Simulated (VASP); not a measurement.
# Ge (P6_3/mmc) in VASP: further runs

The runs below take Ge through single point, relaxation of cell and atoms, with PBEsol.

Everything below comes from runs of VASP 6.6.1. Logs are shortened: lines on timing, memory, paths and dates and some standing lists are left out, and cuts for length are marked.

## (1) The cell of the first run

The structure is hexagonal, space group P6_3/mmc (No. 194). Conventional cell: a = 2.357 Å, b = 2.357 Å, c = 3.726 Å, α = 90.00°, β = 90.00°, γ = 120.00°. Ge (site symmetry -6m2) has 12 Ge at 2.31 to 2.36 Å within 3.0 Å.

This isn't the form of Ge at room conditions, which is diamond.

## (2) Single point, PBEsol

Contents of INCAR:

```
  PREC = Accurate
  ENCUT = 520
  EDIFF = 1E-6
  ISMEAR = 0
  SIGMA = 0.1
  LREAL = F
  LASPH = T
  NELM = 100
  ALGO = Fast
  ISIF = 2
  LWAVE = F
  LCHARG = F
  GGA = PS
  NBANDS = 21
```

Contents of KPOINTS:

```
regular mesh
0
Gamma
  12 12 6
```

Contents of POSCAR:

```
Ge
1.0
    2.3570349732      0.0000000000      0.0000000000
   -1.1785174866      2.0412521644      0.0000000000
    0.0000000000      0.0000000000      3.7263612280
Ge
2
Direct
    0.3333333333      0.6666666667      0.2500000000
    0.6666666667      0.3333333333      0.7500000000
```

Potentials or basis: VASP PAW PBE potentials, release 64 (Ge_d).

Started as:

```bash
$ cat potpaw_PBE.64/Ge_d/POTCAR > POTCAR
$ mpirun -np 1 vasp_std > vasp.out
```

OUTCAR:

```text
PREC = Accurate
   ENCUT = 520
   EDIFF = 1E-6
   ISMEAR = 0
   LREAL = F
   LASPH = T
   NELM = 100
   ISIF = 2
   GGA = PS

 ion  position               nearest neighbor table
   1  0.333  0.667  0.250-   2 2.31   2 2.31   2 2.31   2 2.31   2 2.31   2 2.31
   2  0.667  0.333  0.750-   1 2.31   1 2.31   1 2.31   1 2.31   1 2.31   1 2.31

  LATTYP: Found a hexagonal cell.
 ALAT       =     2.3570349732
 C/A-ratio  =     1.5809528795

  Lattice vectors:

 A1 = (   2.3570349732,   0.0000000000,   0.0000000000)
 A2 = (  -1.1785174866,   2.0412521644,   0.0000000000)
 A3 = (   0.0000000000,   0.0000000000,   3.7263612280)

Analysis of symmetry for initial positions (statically):
=====================================================================
 Subroutine PRICEL returns:
 Original cell was already a primitive cell.

 Routine SETGRP: Setting up the symmetry group for a
 hexagonal supercell.

 Subroutine GETGRP returns: Found 24 space group operations
 (whereof 12 operations were pure point group operations)
 out of a pool of 24 trial point group operations.

The static configuration has the point symmetry D_3d.
 The point group associated with its full space group is D_6h.

Analysis of symmetry for dynamics (positions and initial velocities):
=====================================================================
 Subroutine PRICEL returns:
 Original cell was already a primitive cell.

 Routine SETGRP: Setting up the symmetry group for a
 hexagonal supercell.

 Subroutine GETGRP returns: Found 24 space group operations
 (whereof 12 operations were pure point group operations)
 out of a pool of 24 trial point group operations.

The dynamic configuration has the point symmetry D_3d.
 The point group associated with its full space group is D_6h.

 Subroutine INISYM returns: Found 24 space group operations
 (whereof 12 operations are pure point group operations),
 and found     1 'primitive' translations

----------------------------------------------------------------------------------------

                                     Primitive cell

  volume of cell :      17.9287

  direct lattice vectors                    reciprocal lattice vectors
     2.357034973  0.000000000  0.000000000     0.424261842  0.244947689  0.000000000
[... 80 lines left out ...]
   ISPIN  =      1    spin polarized calculation?
   LNONCOLLINEAR =      F non collinear calculations
   LSORBIT =      F    spin-orbit coupling
   LASPH  =      T    aspherical Exc in radial PAW
   ENCUT  =  520.0 eV  38.22 Ry    6.18 a.u.   4.38  4.38  6.93*2*pi/ulx,y,z
   NELM   =    100;   NELMIN=  2; NELMDL= -5     # of ELM steps
   EDIFF  = 0.1E-05   stopping-criterion for ELM
   LREAL  =      F    real-space projection
   EDIFFG = 0.1E-04   stopping-criterion for IOM
   NSW    =      0    number of steps for IOM
   IBRION =     -1    ionic relax: 0-MD 1-quasi-New 2-CG
   NFREE  =      0    steps in history (QN), initial steepest desc. (CG)
   ISIF   =      2    stress and relaxation
   ISYM   =      2    0-nonsym 1-usesym 2-fastsym
   POTIM  = 0.5000    time-step for ionic-motion
   TEBEG  =    0.0;   TEEND  =   0.0 temperature during run
   PSTRESS=    0.0 pullay stress
   NELECT =      28.0000    total number of electrons
   NUPDOWN=      -1.0000    fix difference up-down
   EMIN   =  10.00;   EMAX   =-10.00  energy-range for DOS
   EFERMI =   0.00;   METHOD = LEGACY
   ISMEAR =     0;   SIGMA  =   0.10  broadening in eV -4-tet -1-fermi 0-gaus
   EFERMI_NEDOS =   21; number of points for ismear=-14 and -15
   IALGO  =     68    algorithm
   IMIX   =      4    mixing-type and parameters
     AMIX     =   0.40;   BMIX     =  1.00
     AMIX_MAG =   1.60;   BMIX_MAG =  1.00
  volume/ion in A,a.u.               =       8.96        60.49
  Fermi-wavevector in a.u.,A,eV,Ry     =   1.899379  3.589306 49.084929  3.607641
  Thomas-Fermi vector in A             =   2.938730
   LORBIT       =      0    0 simple, 1 ext, 2 COOP (PROOUT), +10 PAW based schemes
   GGA     = PS    functional components
   LHFCALC =     F    Hartree Fock is set to
   AEXX    =    0.0000 exact exchange contribution
   IVDW    =     0    specifies the selected vdW correction
   LEPSILON=     F    determine dielectric tensor
   LRPA    =     F    only Hartree local field effects (RPA)
 non-spin polarized calculation
 RMM-DIIS sequential band-by-band and
 Gauss-broadening in eV      SIGMA  =   0.10
  energy-cutoff  :      520.00
  volume of cell :       17.93
 maximum number of plane-waves:       498
 NGX is ok and might be reduce to    18
   NGX =  9   NGY =  9   NGZ = 13

 number of electron      27.9999989 magnetization

 Free energy of the ion-electron system (eV)
  ---------------------------------------------------
  ext. energy  EPLUGINS =         0.00000000
  ---------------------------------------------------
  free energy    TOTEN  =        -1.25659831 eV

  energy without entropy =       -1.25467434  energy(sigma->0) =       -1.25563633

 E-fermi :  18.3024     XC(G=0): -15.7989

 val. band max:       18.2257821011   @ k =   0.2500   0.0000   0.3333
 cond. band min:      18.3107692947   @ k =   0.1667   0.1667   0.1667
 fundamental gap:      0.0849871937
 Fermi energy:        18.3023674584

 k-point     1 :       0.0000    0.0000    0.0000
  band No.  band energies     occupation
      1      -8.3397      2.00000
      2      -7.9287      2.00000
      3      -7.9191      2.00000
      4      -7.9191      2.00000
      5      -7.8290      2.00000
      6      -7.8290      2.00000
[... 565 lines left out ...]
     20      33.3627      0.00000
     21      37.4935      0.00000

 [... further k-points ...]

------------------------ aborting loop because EDIFF is reached ----------------------------------------

  FORCE on cell =-STRESS in cart. coord.  units (eV):
  Direction    XX          YY          ZZ          XY          YZ          ZX
  --------------------------------------------------------------------------------------
  -------------------------------------------------------------------------------------
  Total       28.8246370     28.8246370     31.8420721      0.0000000      0.0000000      0.0000000
  in kB     2575.8869081   2575.8869081   2845.5371934      0.0000000      0.0000000      0.0000000
  external PRESSURE =    2665.7703365 kB  Pullay stress =       0.0000000 kB

 VOLUME and BASIS-vectors are now :
 -----------------------------------------------------------------------------
  energy-cutoff  :      520.00
  volume of cell :       17.93
      direct lattice vectors                 reciprocal lattice vectors
     2.357034973  0.000000000  0.000000000     0.424261842  0.244947689  0.000000000
    -1.178517487  2.041252164  0.000000000     0.000000000  0.489895378  0.000000000
     0.000000000  0.000000000  3.726361228     0.000000000  0.000000000  0.268358310

 POSITION                                       TOTAL-FORCE (eV/Angst)
 -----------------------------------------------------------------------------------
     -0.00000      1.36083      0.93159         0.000000     -0.000000      0.000000
      1.17852      0.68042      2.79477        -0.000000      0.000000      0.000000
 -----------------------------------------------------------------------------------
    total drift:                               -0.000000      0.000000     -0.000000

  FREE ENERGIE OF THE ION-ELECTRON SYSTEM (eV)
  ---------------------------------------------------
  free  energy   TOTEN  =        -1.2565983130 eV

  energy  without entropy=       -1.2546743447  energy(sigma->0) =       -1.25563633
```

stdout:

```text
POSCAR found type information on POSCAR Ge
 POSCAR found :  1 types and       2 ions
 scaLAPACK will be used
 -----------------------------------------------------------------------------
|                                                                             |
|                                                                             |
|     You enforced a specific xc type in the INCAR file but a different       |
|     I HOPE YOU KNOW WHAT YOU ARE DOING!                                     |
|                                                                             |
 -----------------------------------------------------------------------------

 LDA part: xc-table for (Slater+PW92), standard interpolation
 POSCAR, INCAR and KPOINTS ok, starting setup
 FFT: planning ... GRIDC
 FFT: planning ... GRID_SOFT
 FFT: planning ... GRID
 WAVECAR not read
 entering main loop
```

Wall time 31 s (1 thread of Intel Xeon 8259CL, shared host); peak memory 0.14 GiB.

Results:

```yaml
Free_energy: -1.2566 eV
Pressure: 266.6 GPa
Band_gap_on_the_k_mesh: zero (bands 14 and 15 overlap by 18.24 eV)
```

Caveat: the stress differs along the axes, from 258 to 285 GPa; the PAW data sets were made with another functional, which shifts forces and pressure a little.

## (3) Single point, PBEsol

This run uses another cell than the first one, of 18.26 Å³/atom.

Contents of INCAR:

```
SYSTEM = Ge
PREC = Accurate
ENCUT = 520
EDIFF = 1E-7
ISMEAR = 0
SIGMA = 0.1
LREAL = .False.
LASPH = .True.
NELM = 60
ALGO = Normal
ISIF = 2
LWAVE = .False.
LCHARG = .True.
GGA = PS
LELF = .True.
LVHAR = .True.
NBANDS = 21
```

Contents of KPOINTS:

```
Automatic mesh
0
Gamma
  12 12 6
  0 0 0
```

Contents of POSCAR:

```
Ge
1.0
    2.9845843578      0.0000000000      0.0000000000
   -1.4922921789      2.5847258736      0.0000000000
    0.0000000000      0.0000000000      4.7345301450
Ge
2
Direct
    0.3333333333      0.6666666667      0.2500000000
    0.6666666667      0.3333333333      0.7500000000
```

Potentials or basis: VASP PAW PBE potentials, release 64 (Ge_d).

Started as:

```bash
$ cat potpaw_PBE.64/Ge_d/POTCAR > POTCAR
$ mpirun -np 1 vasp_std > vasp.out
```

Run time: 54 s. Hardware: 1 thread of Intel Xeon 8259CL, shared host; peak memory 0.18 GiB.

The run converged. Its results:

```yaml
Free_energy: -9.3355 eV
Pressure: 0.2 GPa
Band_gap_on_the_k_mesh: zero (bands 14 and 15 overlap by 9.81 eV)
```

Stress tensor (GPa, compression positive):
```
0.11 0.00 0.00
0.00 0.11 0.00
0.00 0.00 0.41
```

Levels at points of the mesh, in eV from the Fermi level:
| k point | band 12 | band 13 | band 14 | band 15 | band 16 | band 17 |
| --- | --- | --- | --- | --- | --- | --- |
| (0.00, 0.00, 0.00) | -7.41 | -5.45 | 6.78 | 6.78 | 8.85 | 8.85 |
| (0.50, 0.00, 0.00) | -7.02 | -2.21 | -1.20 | -0.81 | 1.51 | 2.60 |
| (0.00, 0.00, 0.50) | -11.60 | 1.94 | 1.94 | 7.91 | 7.91 | 7.91 |
| (0.50, 0.00, 0.50) | -6.91 | -4.85 | -4.85 | 4.26 | 4.26 | 5.16 |

Caveat: the PAW data sets were made with another functional, which shifts forces and pressure a little.

## (4) Relaxation of cell and atoms, PBEsol

Contents of INCAR:

```
SYSTEM = Ge
PREC     = Accurate       ! precision mode
ENCUT    = 600            ! plane-wave cutoff, eV
EDIFF    = 1E-6           ! SCF threshold, eV
ISMEAR   = 0              ! smearing method
SIGMA    = 0.1            ! smearing width, eV
LREAL    = .False.        ! projectors in reciprocal space
LASPH    = .True.         ! aspherical terms in the spheres
NELM     = 60             ! most SCF steps
ALGO     = Fast           ! electronic algorithm
ISIF     = 3              ! what is computed and relaxed
LWAVE    = .False.        ! write WAVECAR
LCHARG   = .False.        ! write CHGCAR
GGA      = PS             ! functional
IBRION   = 2              ! ionic algorithm
NSW      = 80             ! ionic steps
EDIFFG   = -0.05          ! ionic threshold
```

KPOINTS is that of step 3.

Contents of POSCAR:

```
Ge
1.0
    2.3570349732      0.0000000000      0.0000000000
   -1.1785174866      2.0412521644      0.0000000000
    0.0000000000      0.0000000000      3.7263612280
Ge
2
Direct
    0.3333333333      0.6666666667      0.2500000000
    0.6666666667      0.3333333333      0.7500000000
```

Potentials or basis: VASP PAW PBE potentials, release 64 (Ge_d).

Started as:

```bash
$ cat potpaw_PBE.64/Ge_d/POTCAR > POTCAR
$ mpirun -np 1 vasp_std > vasp.out
```

OUTCAR:

```text
SYSTEM = Ge
   PREC = Accurate
   ENCUT = 600
   EDIFF = 1E-6
   ISMEAR = 0
   LREAL = .False.
   LASPH = .True.
   NELM = 60
   ISIF = 3
   GGA = PS
   IBRION = 2
   NSW = 80
   EDIFFG = -0.05

 ion  position               nearest neighbor table
   1  0.333  0.667  0.250-   2 2.31   2 2.31   2 2.31   2 2.31   2 2.31   2 2.31
   2  0.667  0.333  0.750-   1 2.31   1 2.31   1 2.31   1 2.31   1 2.31   1 2.31

  LATTYP: Found a hexagonal cell.
 ALAT       =     2.3570349732
 C/A-ratio  =     1.5809528795

  Lattice vectors:

 A1 = (   2.3570349732,   0.0000000000,   0.0000000000)
 A2 = (  -1.1785174866,   2.0412521644,   0.0000000000)
 A3 = (   0.0000000000,   0.0000000000,   3.7263612280)

Analysis of symmetry for initial positions (statically):
=====================================================================
[... 771 lines left out ...]
  in kB     -159.3958828   -159.3958828   -231.5472842      0.0000000      0.0000000      0.0000000
  external PRESSURE =    -183.4463500 kB  Pullay stress =       0.0000000 kB
[... 531 lines left out ...]
     17      65.5646      0.00000
     18      69.8162      0.00000

 [... further k-points ...]

[... ionic steps 4 to 14 ...]

--------------------------------------- Ionic step       15  -------------------------------------------

 number of electron      28.0000010 magnetization

------------------------ aborting loop because EDIFF is reached ----------------------------------------
[... 67 lines left out ...]
--------------------------------------- Ionic step       17  -------------------------------------------

 number of electron      27.9999998 magnetization

 Free energy of the ion-electron system (eV)
  ---------------------------------------------------
  ext. energy  EPLUGINS =         0.00000000
  ---------------------------------------------------
  free energy    TOTEN  =        -9.29484566 eV

  energy without entropy =       -9.28930602  energy(sigma->0) =       -9.29207584

 E-fermi :   6.7810     XC(G=0): -11.5814

 val. band max:        6.7576525207   @ k =   0.4167   0.0000   0.1667
 cond. band min:       6.7894362992   @ k =   0.3333   0.3333   0.0000
 fundamental gap:      0.0317837785
 Fermi energy:         6.7809577180
[... 533 lines left out ...]
  FREE ENERGIE OF THE ION-ELECTRON SYSTEM (eV)
  ---------------------------------------------------
  free  energy   TOTEN  =        -9.2948456617 eV

  energy  without entropy=       -9.2893060239  energy(sigma->0) =       -9.29207584

 reached required accuracy - stopping structural energy minimisation
```

OSZICAR:

```text
N       E                     dE             d eps       ncg     rms          rms(c)
DAV:   1     0.140823271484E+03    0.14082E+03   -0.15006E+04  3240   0.552E+03
DAV:   2     0.100256125587E+02   -0.13080E+03   -0.12720E+03  2736   0.513E+02
[... 375 lines left out ...]
DAV:   1    -0.930104305189E+01   -0.66182E-02   -0.10249E-01  3490   0.411E+00    0.472E-01
RMM:   2    -0.929676890219E+01    0.42741E-02   -0.56557E-03  3034   0.111E+00    0.273E-01
RMM:   3    -0.929481875708E+01    0.19501E-02   -0.25645E-03  3035   0.580E-01    0.338E-02
RMM:   4    -0.929483410715E+01   -0.15350E-04   -0.39565E-04  3010   0.259E-01    0.167E-02
RMM:   5    -0.929484466115E+01   -0.10554E-04   -0.10258E-04  3399   0.103E-01    0.707E-03
RMM:   6    -0.929484569283E+01   -0.10317E-05   -0.14134E-05  2980   0.542E-02    0.260E-03
RMM:   7    -0.929484566171E+01    0.31116E-07   -0.46041E-06  2208   0.284E-02
  17 F= -.92948457E+01 E0= -.92920758E+01  d E =-.420460E-03
```

CONTCAR:

```text
Ge
   1.00000000000000
     2.9822263337023562    0.0000000000000000    0.0000000000000000
    -1.4911131668511781    2.5826837648218985   -0.0000000000000000
     0.0000000000000000   -0.0000000000000000    4.7629510309573977
  Ge
     2
Direct
     0.3333333332999970    0.6666666667000030    0.2500000000000000
     0.6666666667000030    0.3333333332999970    0.7500000000000000

  0.00000000E+00  0.00000000E+00  0.00000000E+00
  0.00000000E+00  0.00000000E+00  0.00000000E+00
```

Wall time 19 min (1 thread of Intel Xeon 8259CL, shared host); peak memory 0.17 GiB.

Results:

- Free energy: -9.2948 eV
- Relaxed volume: 18.34 Å³/atom
- Relaxed cell: a = 2.982 Å, b = 2.982 Å, c = 4.763 Å, α = 90.00°, β = 90.00°, γ = 120.00°
- Space group after relaxing (to 0.1 Å): P6_3/mmc (No. 194)
- Pressure after relaxing: -0.2 GPa
- Band gap on the k mesh: zero (bands 14 and 15 overlap by 9.85 eV)

Final structure:
```
Ge
1.0
     2.98223    0.00000    0.00000
    -1.49111    2.58268    0.00000
     0.00000    0.00000    4.76295
Ge
2
Cartesian
  0.0000 1.7218 1.1907
  1.4911 0.8609 3.5722
```

Levels at points of the mesh, in eV from the Fermi level:
| k point | band 12 | band 13 | band 14 | band 15 | band 16 | band 17 |
| --- | --- | --- | --- | --- | --- | --- |
| (0.00, 0.00, 0.00) | -7.50 | -5.46 | 6.84 | 6.84 | 8.88 | 8.88 |
| (0.50, 0.00, 0.00) | -7.00 | -2.27 | -1.27 | -0.81 | 1.50 | 2.65 |
| (0.00, 0.00, 0.50) | -11.60 | 1.80 | 1.80 | 7.95 | 7.95 | 7.95 |
| (0.50, 0.00, 0.50) | -6.90 | -4.84 | -4.84 | 4.28 | 4.28 | 5.08 |

Caveat: the volume moved by over 15 % at a fixed basis, so the end points are rough; the PAW data sets were made with another functional, which shifts forces and pressure a little.

(Continued in part 2 of 2.)

The gap in the log of VASP goes by the Fermi energy; the results here count the filled bands.